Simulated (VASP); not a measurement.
# SiCCl2 in VASP: notebook

Runs on SiCCl2. Level: PBE+D3(BJ). Tasks: single point.

All numbers are computed with VASP 6.6.1; they aren't measurements. Logs are shortened: lines on timing, memory, paths and dates and some standing lists are left out, and cuts for length are marked.

**1. The cell of the first run**

The cell holds a slab with vacuum, 4 atoms: a = 3.304 Å, b = 3.304 Å, c = 32.000 Å, α = 90.00°, β = 90.00°, γ = 120.00°.

**2. Single point, PBE+D3(BJ)**

INCAR reads:

```
PREC     = Accurate       # precision mode
ENCUT    = 520            # plane-wave cutoff, eV
EDIFF    = 1E-6           # SCF threshold, eV
ISMEAR   = 0              # smearing method
SIGMA    = 0.02           # smearing width, eV
LREAL    = F              # projectors in reciprocal space
LASPH    = T              # aspherical terms in the spheres
NELM     = 120            # most SCF steps
ALGO     = Normal         # electronic algorithm
ISIF     = 2              # what is computed and relaxed
LWAVE    = F              # write WAVECAR
LCHARG   = T              # write CHGCAR
LDIPOL   = T            
IDIPOL   = 3            
DIPOL    = 0.5 0.5 0.497
GGA      = PE             # functional
IVDW     = 12             # dispersion correction
LELF     = T              # ELF
LVHAR    = T            
LVACPOTAV= T            
NBANDS   = 19             # bands
GGA_COMPAT= F            
NELMDL   = -8
```

KPOINTS reads:

```
regular mesh
0
Gamma
  9 9 1
```

POSCAR reads:

```
SiCCl2
1.0
    3.3040000000      0.0000000000      0.0000000000
   -1.6520000000      2.8613479341      0.0000000000
    0.0000000000      0.0000000000     32.0000000000
C Si Cl
1 1 2
Direct
    0.3333333333      0.6666666667      0.5077149560
    0.6666666667      0.3333333333      0.4902401499
    0.3333333333      0.6666666667      0.5661714960
    0.6666666667      0.3333333333      0.4250777460
```

Potentials or basis: VASP PAW PBE potentials, release 64 (C, Si, Cl).

Command:

```sh
cat potpaw_PBE.64/C/POTCAR potpaw_PBE.64/Si/POTCAR potpaw_PBE.64/Cl/POTCAR > POTCAR
mpirun -np 1 vasp_std > vasp.out
```

OUTCAR:

```text
PREC = Accurate
   ENCUT = 520
   EDIFF = 1E-6
   ISMEAR = 0
   LREAL = F
   LASPH = T
   NELM = 120
   ISIF = 2
   GGA = PE
   IVDW = 12
   NELMDL = -8
 IVDW          = 12

 ion  position               nearest neighbor table
   1  0.333  0.667  0.508-   3 1.87   2 1.99   2 1.99   2 1.99
   2  0.667  0.333  0.490-   1 1.99   1 1.99   1 1.99   4 2.09
   3  0.333  0.667  0.566-   1 1.87
   4  0.667  0.333  0.425-   2 2.09

  LATTYP: Found a hexagonal cell.
 ALAT       =     3.3040000000
 C/A-ratio  =     9.6852300242

  Lattice vectors:

 A1 = (   3.3040000000,   0.0000000000,   0.0000000000)
 A2 = (  -1.6520000000,   2.8613479341,   0.0000000000)
 A3 = (   0.0000000000,   0.0000000000,  32.0000000000)

Analysis of symmetry for initial positions (statically):
=====================================================================
 Subroutine PRICEL returns:
 Original cell was already a primitive cell.

 Routine SETGRP: Setting up the symmetry group for a
 hexagonal supercell.

 Subroutine GETGRP returns: Found  6 space group operations
 (whereof  6 operations were pure point group operations)
 out of a pool of 24 trial point group operations.

The static configuration has the point symmetry C_3v.

Analysis of symmetry for dynamics (positions and initial velocities):
=====================================================================
 Subroutine PRICEL returns:
 Original cell was already a primitive cell.

 Routine SETGRP: Setting up the symmetry group for a
 hexagonal supercell.

 Subroutine GETGRP returns: Found  6 space group operations
 (whereof  6 operations were pure point group operations)
 out of a pool of 24 trial point group operations.

The dynamic configuration has the point symmetry C_3v.

 Subroutine INISYM returns: Found  6 space group operations
 (whereof  6 operations are pure point group operations),
 and found     1 'primitive' translations

----------------------------------------------------------------------------------------

                                     Primitive cell

  volume of cell :     302.5246

  direct lattice vectors                    reciprocal lattice vectors
     3.304000000  0.000000000  0.000000000     0.302663438  0.174742818  0.000000000
    -1.652000000  2.861347934  0.000000000     0.000000000  0.349485635  0.000000000
     0.000000000  0.000000000 32.000000000     0.000000000  0.000000000  0.031250000

  length of vectors
     3.304000000  3.304000000 32.000000000     0.349485635  0.349485635  0.031250000

  position of ions in fractional coordinates (direct lattice)
     0.333333333  0.666666667  0.507714956
     0.666666667  0.333333333  0.490240150
     0.333333333  0.666666667  0.566171496
     0.666666667  0.333333333  0.425077746

  ion indices of the primitive-cell ions
   primitive index   ion index
                 1           1
                 2           2
                 3           3
                 4           4

----------------------------------------------------------------------------------------

 KPOINTS: regular mesh

Automatic generation of k-mesh.
 Grid dimensions read from file:
 generate k-points for:    9    9    1

 Generating k-lattice:

  Cartesian coordinates                     Fractional coordinates (reciprocal lattice)
     0.033629271  0.019415869  0.000000000     0.111111111  0.000000000  0.000000000
     0.000000000  0.038831737  0.000000000     0.000000000  0.111111111  0.000000000
     0.000000000  0.000000000  0.031250000     0.000000000  0.000000000  1.000000000

  Length of vectors
     0.038831737  0.038831737  0.031250000

  Shift w.r.t. Gamma in fractional coordinates (k-lattice)
     0.000000000  0.000000000  0.000000000

 Subroutine IBZKPT returns following result:
 ===========================================

 Found     12 irreducible k-points:

 Following reciprocal coordinates:
            Coordinates               Weight
  0.000000  0.000000  0.000000      1.000000
  0.111111 -0.000000  0.000000      6.000000
  0.222222 -0.000000  0.000000      6.000000
  0.333333 -0.000000  0.000000      6.000000
  0.444444 -0.000000  0.000000      6.000000
  0.111111  0.111111  0.000000      6.000000
  0.222222  0.111111  0.000000     12.000000
  0.333333  0.111111  0.000000     12.000000
  0.444444  0.111111  0.000000      6.000000
  0.222222  0.222222  0.000000      6.000000
  0.333333  0.222222  0.000000     12.000000
  0.333333  0.333333  0.000000      2.000000
   k-points           NKPTS =     12   k-points in BZ     NKDIM =     12   number of bands    NBANDS=     19
   number of dos      NEDOS =    301   number of ions     NIONS =      4
   total plane-waves  NPLWV = 188160
   dimension x,y,z NGX =    28 NGY =   28 NGZ =  240
   dimension x,y,z NGXF=    56 NGYF=   56 NGZF=  480
   ions per type =               1   1   2
   NGX,Y,Z   is equivalent  to a cutoff of  14.09, 14.09, 12.47 a.u.
   NGXF,Y,Z  is equivalent  to a cutoff of  28.18, 28.18, 24.94 a.u.
 SYSTEM =  unknown system
   PREC   = accura    normal or accurate (medium, high low for compatibility)
   ISTART =      0    job   : 0-new  1-cont  2-samecut
   ICHARG =      2    charge: 1-file 2-atom 10-const
   ISPIN  =      1    spin polarized calculation?
   LNONCOLLINEAR =      F non collinear calculations
   LSORBIT =      F    spin-orbit coupling
   LASPH  =      T    aspherical Exc in radial PAW
   ENCUT  =  520.0 eV  38.22 Ry    6.18 a.u.   6.14  6.14 59.50*2*pi/ulx,y,z
   NELM   =    120;   NELMIN=  2; NELMDL= -8     # of ELM steps
   EDIFF  = 0.1E-05   stopping-criterion for ELM
   LREAL  =      F    real-space projection
   EDIFFG = 0.1E-04   stopping-criterion for IOM
   NSW    =      0    number of steps for IOM
   IBRION =     -1    ionic relax: 0-MD 1-quasi-New 2-CG
   NFREE  =      0    steps in history (QN), initial steepest desc. (CG)
   ISIF   =      2    stress and relaxation
   ISYM   =      2    0-nonsym 1-usesym 2-fastsym
   POTIM  = 0.5000    time-step for ionic-motion
   TEBEG  =    0.0;   TEEND  =   0.0 temperature during run
   PSTRESS=    0.0 pullay stress
   NELECT =      22.0000    total number of electrons
   NUPDOWN=      -1.0000    fix difference up-down
   EMIN   =  10.00;   EMAX   =-10.00  energy-range for DOS
   EFERMI =   0.00;   METHOD = LEGACY
   ISMEAR =     0;   SIGMA  =   0.02  broadening in eV -4-tet -1-fermi 0-gaus
   EFERMI_NEDOS =   21; number of points for ismear=-14 and -15
   IALGO  =     38    algorithm
   IMIX   =      4    mixing-type and parameters
     AMIX     =   0.40;   BMIX     =  1.00
     AMIX_MAG =   1.60;   BMIX_MAG =  1.00
  volume/ion in A,a.u.               =      75.63       510.38
  Fermi-wavevector in a.u.,A,eV,Ry     =   0.683327  1.291302  6.353054  0.466936
  Thomas-Fermi vector in A             =   1.762659
   LORBIT       =      0    0 simple, 1 ext, 2 COOP (PROOUT), +10 PAW based schemes
   GGA     = PE    functional components
   LHFCALC =     F    Hartree Fock is set to
   AEXX    =    0.0000 exact exchange contribution
   IVDW    =    12    specifies the selected vdW correction
   LEPSILON=     F    determine dielectric tensor
   LRPA    =     F    only Hartree local field effects (RPA)
 non-spin polarized calculation
 Gauss-broadening in eV      SIGMA  =   0.02
  energy-cutoff  :      520.00
  volume of cell :      302.52
 maximum number of plane-waves:      8190
 NGX is ok and might be reduce to    28
   NGX = 13   NGY = 13   NGZ =119

 number of electron      22.0000001 magnetization

 dipolmoment           0.000000      0.000000     -0.010041 electrons x Angstroem

 Free energy of the ion-electron system (eV)
  ---------------------------------------------------
  ext. energy  EPLUGINS =         0.00000000
  ---------------------------------------------------
  free energy    TOTEN  =       -19.36752972 eV

  energy without entropy =      -19.36752972  energy(sigma->0) =      -19.36752972

 E-fermi :  -3.3550     XC(G=0):  -2.4899

 val. band max:       -3.5148653832   @ k =   0.0000   0.0000   0.0000
 cond. band min:      -1.3168408529   @ k =   0.0000   0.0000   0.0000
 fundamental gap:      2.1980245303
 Fermi energy:        -3.3549695065

 k-point     1 :       0.0000    0.0000    0.0000
  band No.  band energies     occupation
      1     -20.1342      2.00000
      2     -19.2847      2.00000
      3     -15.9180      2.00000
      4     -10.2666      2.00000
      5      -7.6389      2.00000
      6      -6.1815      2.00000
[... 11 lines left out ...]
     18       2.2589      0.00000
     19       2.6238      0.00000

 k-point     2 :       0.1111   -0.0000    0.0000
  band No.  band energies     occupation
      1     -20.0348      2.00000
      2     -19.2083      2.00000
      3     -15.7899      2.00000
      4     -10.2025      2.00000
      5      -7.6455      2.00000
      6      -6.9305      2.00000
[... 11 lines left out ...]
     18       2.5211      0.00000
     19       2.8473      0.00000

 k-point     3 :       0.2222   -0.0000    0.0000
  band No.  band energies     occupation
      1     -19.7670      2.00000
      2     -19.0055      2.00000
      3     -15.4194      2.00000
      4     -10.1344      2.00000
      5      -8.3439      2.00000
      6      -7.6715      2.00000
[... 11 lines left out ...]
     18       3.4250      0.00000
     19       3.5184      0.00000

 k-point     4 :       0.3333   -0.0000    0.0000
  band No.  band energies     occupation
      1     -19.4281      2.00000
      2     -18.7562      2.00000
      3     -14.8577      2.00000
      4     -10.7184      2.00000
      5      -9.0063      2.00000
      6      -7.9221      2.00000
[... 143 lines left out ...]
     18       4.7379      0.00000
     19       4.9845      0.00000

 k-point    11 :       0.3333    0.2222    0.0000
  band No.  band energies     occupation
      1     -19.0817      2.00000
      2     -18.5031      2.00000
      3     -14.0322      2.00000
      4     -11.4884      2.00000
      5      -9.1939      2.00000
      6      -8.5432      2.00000
[... 11 lines left out ...]
     18       5.7683      0.00000
     19       6.3509      0.00000

 k-point    12 :       0.3333    0.3333    0.0000
  band No.  band energies     occupation
      1     -19.0164      2.00000
      2     -18.4543      2.00000
      3     -13.8173      2.00000
      4     -11.5410      2.00000
      5      -9.6226      2.00000
      6      -8.4705      2.00000
[... 11 lines left out ...]
     18       6.4739      0.00000
     19       6.5507      0.00000

------------------------ aborting loop because EDIFF is reached ----------------------------------------

 Edisp (eV)   -0.72052

 E8    (eV) :    -0.2742

  FORCE on cell =-STRESS in cart. coord.  units (eV):
  Direction    XX          YY          ZZ          XY          YZ          ZX
  --------------------------------------------------------------------------------------
  -------------------------------------------------------------------------------------
  Total      -1.57241    -1.57241    -3.56536     0.00000     0.00000    -0.00000
  in kB      -8.32753    -8.32753   -18.88221     0.00000     0.00000    -0.00000
  external pressure =      -11.85 kB  Pullay stress =        0.00 kB

 VOLUME and BASIS-vectors are now :
 -----------------------------------------------------------------------------
  energy-cutoff  :      520.00
  volume of cell :      302.52
      direct lattice vectors                 reciprocal lattice vectors
     3.304000000  0.000000000  0.000000000     0.302663438  0.174742818  0.000000000
    -1.652000000  2.861347934  0.000000000     0.000000000  0.349485635  0.000000000
     0.000000000  0.000000000 32.000000000     0.000000000  0.000000000  0.031250000

 POSITION                                       TOTAL-FORCE (eV/Angst)
 -----------------------------------------------------------------------------------
     -0.00000      1.90757     16.24688        -0.000000     -0.000000      0.228726
      1.65200      0.95378     15.68768         0.000000     -0.000000     -0.261384
     -0.00000      1.90757     18.11749        -0.000000      0.000000     -0.796319
      1.65200      0.95378     13.60249         0.000000      0.000000      0.828976
 -----------------------------------------------------------------------------------
    total drift:                                0.000000      0.000000      0.000089

  FREE ENERGIE OF THE ION-ELECTRON SYSTEM (eV)
  ---------------------------------------------------
  free  energy   TOTEN  =       -20.0880533209 eV

  energy  without entropy=      -20.0880533209  energy(sigma->0) =      -20.08805332

 vacuum level on the upper side and lower side of the slab         2.118         2.310
```

Run time: 2.2 min. Hardware: 1 thread of Intel Xeon 8481C, shared host; peak memory 0.49 GiB.

What came out:

| Item | Value |
| --- | --- |
| Free energy | -20.0881 eV |
| Largest force | 0.829 eV/Å |
| Band gap on the k mesh | 2.20 eV |
| Dispersion energy per atom | -0.180 eV |

Forces in eV/Å, atoms in the order of the input:
```
C    0.000  0.000  0.229
Si   0.000  0.000 -0.261
Cl   0.000  0.000 -0.796
Cl   0.000  0.000  0.829
```

Levels at points of the mesh, in eV from the valence-band top:
| k point | band 7 | band 8 | band 9 | band 10 | band 11 | band 12 | band 13 | band 14 | band 15 | band 16 |
| --- | --- | --- | --- | --- | --- | --- | --- | --- | --- | --- |
| (0.00, 0.00, 0.00) | -2.67 | -1.14 | -1.14 | 0.00 | 0.00 | 2.20 | 2.96 | 5.16 | 5.59 | 5.59 |

**3. Single point, PBE+D3(BJ)**

This run uses another cell than the first one.

INCAR reads:

```
ALGO = Normal
DIPOL = 0.5 0.5 0.497
EDIFF = 1E-6
ENCUT = 520
GGA = PE
GGA_COMPAT = False
IDIPOL = 3
ISIF = 2
ISMEAR = 0
IVDW = 12
LASPH = True
LCHARG = False
LDIPOL = True
LREAL = False
LWAVE = False
NBANDS = 19
NELM = 120
NELMDL = -8
PREC = Accurate
SIGMA = 0.02
```

KPOINTS reads:

```
k-points
0
Gamma
  9 9 1
```

POSCAR reads:

```
SiCCl2
1.0
    3.4120000000      0.0000000000      0.0000000000
   -1.7060000000      2.9548786777      0.0000000000
    0.0000000000      0.0000000000     32.0000000000
C Si Cl
1 1 2
Direct
    0.3333333333      0.6666666667      0.5082290965
    0.6666666667      0.3333333333      0.4900111757
    0.3333333333      0.6666666667      0.5691714960
    0.6666666667      0.3333333333      0.4220777460
```

Potentials or basis: VASP PAW PBE potentials, release 64 (C, Si, Cl).

Command:

```sh
cat potpaw_PBE.64/C/POTCAR potpaw_PBE.64/Si/POTCAR potpaw_PBE.64/Cl/POTCAR > POTCAR
mpirun -np 1 vasp_std > vasp.out
```

Wall time 2.2 min (1 thread of Intel Xeon 8481C, shared host); peak memory 0.49 GiB.

The run converged. Its results:

```yaml
Free_energy: -19.6456 eV
Largest_force: 1.967 eV/Å
Band_gap_on_the_k_mesh: 2.06 eV
Dispersion_energy_per_atom: -0.165 eV
```

Forces in eV/Å, atoms in the order of the input:
```
C    0.000  0.000  0.409
Si   0.000  0.000 -0.512
Cl   0.000  0.000 -1.864
Cl   0.000  0.000  1.967
```

Levels at points of the mesh, in eV from the valence-band top:
```
           k point  band 7  band 8  band 9  band 10  band 11  band 12  band 13  band 14  band 15  band 16
(0.00, 0.00, 0.00)   -2.29   -0.93   -0.93     0.00     0.00     2.06     2.35     5.33     5.33     5.38
```
